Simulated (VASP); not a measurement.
# SiC (P6_3mc) in VASP: single point with PBE

Aim: the single point of SiC with PBE.

All numbers are computed with VASP 6.6.1; they aren't measurements. Logs are shortened: lines on timing, memory, paths and dates and some standing lists are left out, and cuts for length are marked.

## (1) The cell of the first run

Symmetry: P6_3mc, No. 186, hexagonal system. The conventional cell has a = 3.079 Å, b = 3.079 Å, c = 20.146 Å, α = 90.00°, β = 90.00°, γ = 120.00°. Within 2.5 Å of Si (site symmetry 3m) lie 4 C at 1.89 Å. Within 2.5 Å of Si (site symmetry 3m) lie 4 C at 1.89 Å. Within 2.5 Å of Si (site symmetry 3m) lie 4 C at 1.89 Å. Si (site symmetry 3m) has 4 C at 1.88 to 1.89 Å within 2.5 Å. C (site symmetry 3m) has 4 Si at 1.89 Å within 2.5 Å. Within 2.5 Å of C (site symmetry 3m) lie 4 Si at 1.89 Å. Within 2.5 Å of C (site symmetry 3m) lie 4 Si at 1.88 to 1.89 Å. C (site symmetry 3m) has 4 Si at 1.89 Å within 2.5 Å.

## (2) Single point, PBE

Contents of INCAR:

```
SYSTEM = SiC
PREC = Accurate
ENCUT = 520
EDIFF = 1E-7
ISMEAR = -1
SIGMA = 0.02
LREAL = Auto
LASPH = .True.
NELM = 100
ALGO = Normal
ISIF = 2
LWAVE = .False.
LCHARG = .False.
GGA = PE
NBANDS = 46
```

Contents of KPOINTS:

```
regular mesh
0
Gamma
  10 10 2
  0 0 0
```

Contents of POSCAR:

```
SiC
1.0
    3.0790000000      0.0000000000      0.0000000000
   -1.5395000000      2.6664922183      0.0000000000
    0.0000000000      0.0000000000     20.1460000000
Si C
8 8
Direct
    0.3333333333      0.6666666667      0.2501057640
    0.6666666667      0.3333333333      0.7501057640
    0.3333333333      0.6666666667      0.6250022523
    0.6666666667      0.3333333333      0.1250022523
    0.0000000000      0.0000000000      0.0000978164
    0.0000000000      0.0000000000      0.5000978164
    0.3333333333      0.6666666667      0.8751755882
    0.6666666667      0.3333333333      0.3751755882
    0.3333333333      0.6666666667      0.9689114644
    0.6666666667      0.3333333333      0.4689114644
    0.0000000000      0.0000000000      0.0938682989
    0.0000000000      0.0000000000      0.5938682989
    0.3333333333      0.6666666667      0.3441204739
    0.6666666667      0.3333333333      0.8441204739
    0.3333333333      0.6666666667      0.7187183419
    0.6666666667      0.3333333333      0.2187183419
```

Potentials or basis: VASP PAW PBE potentials, release 64 (Si, C).

Started as:

```sh
> cat potpaw_PBE.64/Si/POTCAR potpaw_PBE.64/C/POTCAR > POTCAR
> mpirun -np 1 vasp_std > vasp.out
```

OUTCAR:

```text
SYSTEM = SiC
   PREC = Accurate
   ENCUT = 520
   EDIFF = 1E-7
   ISMEAR = -1
   LREAL = Auto
   LASPH = .True.
   NELM = 100
   ISIF = 2
   GGA = PE

 ion  position               nearest neighbor table
   1  0.333  0.667  0.250-  16 1.89  16 1.89  16 1.89  13 1.89   8 3.08   8 3.08   8 3.08   4 3.08
                             4 3.08   4 3.08
   2  0.667  0.333  0.750-  15 1.89  15 1.89  15 1.89  14 1.89   7 3.08   7 3.08   7 3.08   3 3.08
                             3 3.08   3 3.08
   3  0.333  0.667  0.625-  12 1.89  12 1.89  12 1.89  15 1.89   6 3.08   6 3.08   6 3.08   2 3.08
                             2 3.08   2 3.08
   4  0.667  0.333  0.125-  11 1.89  11 1.89  11 1.89  16 1.89   5 3.08   5 3.08   5 3.08   1 3.08
                             1 3.08   1 3.08
   5  0.000  0.000  0.000-   9 1.89   9 1.89   9 1.89  11 1.89   4 3.08   4 3.08   4 3.08   7 3.08
                             7 3.08   7 3.08
   6  0.000  0.000  0.500-  10 1.89  10 1.89  10 1.89  12 1.89   3 3.08   3 3.08   3 3.08   8 3.08
                             8 3.08   8 3.08
   7  0.333  0.667  0.875-  14 1.88  14 1.88  14 1.88   9 1.89   5 3.08   5 3.08   5 3.08   2 3.08
                             2 3.08   2 3.08
   8  0.667  0.333  0.375-  13 1.88  13 1.88  13 1.88  10 1.89   6 3.08   6 3.08   6 3.08   1 3.08
                             1 3.08   1 3.08
   9  0.333  0.667  0.969-   5 1.89   5 1.89   5 1.89   7 1.89
  10  0.667  0.333  0.469-   6 1.89   6 1.89   6 1.89   8 1.89
  11  0.000  0.000  0.094-   4 1.89   4 1.89   4 1.89   5 1.89
  12  0.000  0.000  0.594-   3 1.89   3 1.89   3 1.89   6 1.89
  13  0.333  0.667  0.344-   8 1.88   8 1.88   8 1.88   1 1.89
  14  0.667  0.333  0.844-   7 1.88   7 1.88   7 1.88   2 1.89
  15  0.333  0.667  0.719-   2 1.89   2 1.89   2 1.89   3 1.89
  16  0.667  0.333  0.219-   1 1.89   1 1.89   1 1.89   4 1.89

  LATTYP: Found a hexagonal cell.
 ALAT       =     3.0790000000
 C/A-ratio  =     6.5430334524

  Lattice vectors:

 A1 = (   3.0790000000,   0.0000000000,   0.0000000000)
 A2 = (  -1.5395000000,   2.6664922183,   0.0000000000)
 A3 = (   0.0000000000,   0.0000000000,  20.1460000000)

Analysis of symmetry for initial positions (statically):
=====================================================================
 Subroutine PRICEL returns:
 Original cell was already a primitive cell.

 Routine SETGRP: Setting up the symmetry group for a
 hexagonal supercell.

 Subroutine GETGRP returns: Found 12 space group operations
 (whereof  6 operations were pure point group operations)
 out of a pool of 24 trial point group operations.

The static configuration has the point symmetry C_3v.
 The point group associated with its full space group is C_6v.

Analysis of symmetry for dynamics (positions and initial velocities):
=====================================================================
 Subroutine PRICEL returns:
 Original cell was already a primitive cell.

 Routine SETGRP: Setting up the symmetry group for a
 hexagonal supercell.

 Subroutine GETGRP returns: Found 12 space group operations
 (whereof  6 operations were pure point group operations)
 out of a pool of 24 trial point group operations.

The dynamic configuration has the point symmetry C_3v.
 The point group associated with its full space group is C_6v.

 Subroutine INISYM returns: Found 12 space group operations
 (whereof  6 operations are pure point group operations),
 and found     1 'primitive' translations

----------------------------------------------------------------------------------------

                                     Primitive cell

  volume of cell :     165.4013

  direct lattice vectors                    reciprocal lattice vectors
     3.079000000  0.000000000  0.000000000     0.324780773  0.187512267  0.000000000
    -1.539500000  2.666492218  0.000000000     0.000000000  0.375024533  0.000000000
     0.000000000  0.000000000 20.146000000     0.000000000  0.000000000  0.049637645

  length of vectors
     3.079000000  3.079000000 20.146000000     0.375024533  0.375024533  0.049637645

  position of ions in fractional coordinates (direct lattice)
     0.333333333  0.666666667  0.250105764
     0.666666667  0.333333333  0.750105764
     0.333333333  0.666666667  0.625002252
     0.666666667  0.333333333  0.125002252
     0.000000000  0.000000000  0.000097816
     0.000000000  0.000000000  0.500097816
[... 8 lines left out ...]
     0.333333333  0.666666667  0.718718342
     0.666666667  0.333333333  0.218718342

  ion indices of the primitive-cell ions
   primitive index   ion index
                 1           1
                 2           2
                 3           3
                 4           4
                 5           5
                 6           6
[... 8 lines left out ...]
                15          15
                16          16

----------------------------------------------------------------------------------------

 KPOINTS: regular mesh

Automatic generation of k-mesh.
 Grid dimensions read from file:
 generate k-points for:   10   10    2

 Generating k-lattice:

  Cartesian coordinates                     Fractional coordinates (reciprocal lattice)
     0.032478077  0.018751227  0.000000000     0.100000000 -0.000000000  0.000000000
     0.000000000  0.037502453  0.000000000     0.000000000  0.100000000  0.000000000
     0.000000000  0.000000000  0.024818823     0.000000000  0.000000000  0.500000000

  Length of vectors
     0.037502453  0.037502453  0.024818823

  Shift w.r.t. Gamma in fractional coordinates (k-lattice)
     0.000000000  0.000000000  0.000000000

 Subroutine IBZKPT returns following result:
 ===========================================

 Found     28 irreducible k-points:

 Following reciprocal coordinates:
            Coordinates               Weight
  0.000000  0.000000  0.000000      1.000000
  0.100000  0.000000  0.000000      6.000000
  0.200000  0.000000  0.000000      6.000000
  0.300000  0.000000  0.000000      6.000000
  0.400000  0.000000  0.000000      6.000000
  0.500000  0.000000  0.000000      3.000000
[... 16 lines left out ...]
  0.300000  0.100000  0.500000     12.000000
  0.400000  0.100000  0.500000     12.000000
 [... further k-points ...]
   k-points           NKPTS =     28   k-points in BZ     NKDIM =     28   number of bands    NBANDS=     46
   number of dos      NEDOS =    301   number of ions     NIONS =     16
   total plane-waves  NPLWV =  86400
   dimension x,y,z NGX =    24 NGY =   24 NGZ =  150
   dimension x,y,z NGXF=    48 NGYF=   48 NGZF=  300
   ions per type =               8   8
   NGX,Y,Z   is equivalent  to a cutoff of  12.96, 12.96, 12.38 a.u.
   NGXF,Y,Z  is equivalent  to a cutoff of  25.92, 25.92, 24.76 a.u.
 SYSTEM =  SiC
   PREC   = accura    normal or accurate (medium, high low for compatibility)
   ISTART =      0    job   : 0-new  1-cont  2-samecut
   ICHARG =      2    charge: 1-file 2-atom 10-const
   ISPIN  =      1    spin polarized calculation?
   LNONCOLLINEAR =      F non collinear calculations
   LSORBIT =      F    spin-orbit coupling
   LASPH  =      T    aspherical Exc in radial PAW
   ENCUT  =  520.0 eV  38.22 Ry    6.18 a.u.   5.72  5.72 37.46*2*pi/ulx,y,z
   NELM   =    100;   NELMIN=  2; NELMDL= -5     # of ELM steps
   EDIFF  = 0.1E-06   stopping-criterion for ELM
   LREAL  =      T    real-space projection
   EDIFFG = 0.1E-05   stopping-criterion for IOM
   NSW    =      0    number of steps for IOM
   IBRION =     -1    ionic relax: 0-MD 1-quasi-New 2-CG
   NFREE  =      0    steps in history (QN), initial steepest desc. (CG)
   ISIF   =      2    stress and relaxation
   ISYM   =      2    0-nonsym 1-usesym 2-fastsym
   POTIM  = 0.5000    time-step for ionic-motion
   TEBEG  =    0.0;   TEEND  =   0.0 temperature during run
   PSTRESS=    0.0 pullay stress
   NELECT =      64.0000    total number of electrons
   NUPDOWN=      -1.0000    fix difference up-down
   EMIN   =  10.00;   EMAX   =-10.00  energy-range for DOS
   EFERMI =   0.00;   METHOD = LEGACY
   ISMEAR =    -1;   SIGMA  =   0.02  broadening in eV -4-tet -1-fermi 0-gaus
   EFERMI_NEDOS =   21; number of points for ismear=-14 and -15
   IALGO  =     38    algorithm
   IMIX   =      4    mixing-type and parameters
     AMIX     =   0.40;   BMIX     =  1.00
     AMIX_MAG =   1.60;   BMIX_MAG =  1.00
  volume/ion in A,a.u.               =      10.34        69.76
  Fermi-wavevector in a.u.,A,eV,Ry     =   1.192949  2.254347 19.362823  1.423127
  Thomas-Fermi vector in A             =   2.328975
   LORBIT       =      0    0 simple, 1 ext, 2 COOP (PROOUT), +10 PAW based schemes
   GGA     = PE    functional components
   LHFCALC =     F    Hartree Fock is set to
   AEXX    =    0.0000 exact exchange contribution
   IVDW    =     0    specifies the selected vdW correction
   LEPSILON=     F    determine dielectric tensor
   LRPA    =     F    only Hartree local field effects (RPA)
 non-spin polarized calculation
  energy-cutoff  :      520.00
  volume of cell :      165.40
 maximum number of plane-waves:      4492
 NGX is ok and might be reduce to    24

 number of electron      63.9999998 magnetization

 Free energy of the ion-electron system (eV)
  ---------------------------------------------------
  ext. energy  EPLUGINS =         0.00000000
  ---------------------------------------------------
  free energy    TOTEN  =      -120.47572440 eV

  energy without entropy =     -120.47572440  energy(sigma->0) =     -120.47572440

 E-fermi :   8.5602     XC(G=0): -11.3585

 val. band max:        8.1524020445   @ k =   0.0000   0.0000   0.0000
 cond. band min:       9.9206141634   @ k =   0.5000   0.0000   0.0000
 fundamental gap:      1.7682121189
 Fermi energy:         8.5602302497

 k-point     1 :       0.0000    0.0000    0.0000
  band No.  band energies     occupation
      1      -7.2997      2.00000
      2      -7.0139      2.00000
      3      -6.9754      2.00000
      4      -6.1124      2.00000
      5      -6.0951      2.00000
      6      -4.7645      2.00000
[... 36 lines left out ...]
     43      15.1667      0.00000
     44      15.1667      0.00000
[... 1040 lines left out ...]
      4      -3.5723      2.00000
      5      -2.9257      2.00000
      6      -2.9257      2.00000
[... 36 lines left out ...]
     43      14.7068      0.00000
     44      14.7068      0.00000

 [... further k-points ...]

 [bands above 44 left out]

------------------------ aborting loop because EDIFF is reached ----------------------------------------

  FORCE on cell =-STRESS in cart. coord.  units (eV):
  Direction    XX          YY          ZZ          XY          YZ          ZX
  --------------------------------------------------------------------------------------
  -------------------------------------------------------------------------------------
  Total        3.5855366      3.5855366      3.2437176      0.0000000      0.0000000     -0.0000000
  in kB       34.7316886     34.7316886     31.4206223      0.0000000      0.0000000     -0.0000000
  external PRESSURE =      33.6279998 kB  Pullay stress =       0.0000000 kB

 VOLUME and BASIS-vectors are now :
 -----------------------------------------------------------------------------
  energy-cutoff  :      520.00
  volume of cell :      165.40
      direct lattice vectors                 reciprocal lattice vectors
     3.079000000  0.000000000  0.000000000     0.324780773  0.187512267  0.000000000
    -1.539500000  2.666492218  0.000000000     0.000000000  0.375024533  0.000000000
     0.000000000  0.000000000 20.146000000     0.000000000  0.000000000  0.049637645

 POSITION                                       TOTAL-FORCE (eV/Angst)
 -----------------------------------------------------------------------------------
     -0.00000      1.77766      5.03863         0.000000     -0.000000      0.003375
      1.53950      0.88883     15.11163        -0.000000      0.000000      0.003375
     -0.00000      1.77766     12.59130        -0.000000      0.000000     -0.000903
      1.53950      0.88883      2.51830         0.000000     -0.000000     -0.000903
      0.00000      0.00000      0.00197        -0.000000     -0.000000      0.002590
      0.00000      0.00000     10.07497         0.000000      0.000000      0.002590
[... 8 lines left out ...]
     -0.00000      1.77766     14.47930        -0.000000     -0.000000      0.010959
      1.53950      0.88883      4.40630         0.000000      0.000000      0.010959
 -----------------------------------------------------------------------------------
    total drift:                                0.000000      0.000000     -0.000688

  FREE ENERGIE OF THE ION-ELECTRON SYSTEM (eV)
  ---------------------------------------------------
  free  energy   TOTEN  =      -120.4757244025 eV

  energy  without entropy=     -120.4757244025  energy(sigma->0) =     -120.47572440
```

It took 5 min on 1 thread of Intel Xeon 6975P-C, shared host; peak memory 0.34 GiB.

What came out:

| Quantity | Value |
| --- | --- |
| Free energy | -120.4757 eV |
| Pressure | 3.4 GPa |
| Largest force | 0.017 eV/Å |
| Band gap on the k mesh | 1.77 eV (least direct gap 2.86 eV) |

Forces on the atoms (eV/Å):
```
Si   0.000  0.000  0.003
Si   0.000  0.000  0.003
Si   0.000  0.000 -0.001
Si   0.000  0.000 -0.001
Si   0.000  0.000  0.003
Si   0.000  0.000  0.003
Si   0.000  0.000  0.009
Si   0.000  0.000  0.009
C    0.000  0.000 -0.004
C    0.000  0.000 -0.004
C    0.000  0.000 -0.003
C    0.000  0.000 -0.003
C    0.000  0.000 -0.017
C    0.000  0.000 -0.017
C    0.000  0.000  0.011
C    0.000  0.000  0.011
```

Levels at points of the mesh, in eV from the valence-band top:
```
           k point  band 30  band 31  band 32  band 33  band 34  band 35
(0.00, 0.00, 0.00)    -0.03     0.00     0.00     5.23     5.29     5.62
(0.50, 0.00, 0.00)    -1.50    -1.41    -1.09     1.77     1.96     2.86
(0.00, 0.00, 0.50)    -0.05    -0.05    -0.05     5.25     5.25     5.73
(0.50, 0.00, 0.50)    -1.63    -1.21    -1.21     1.89     1.89     2.91
```

Caveat: the cell stands under pressure.
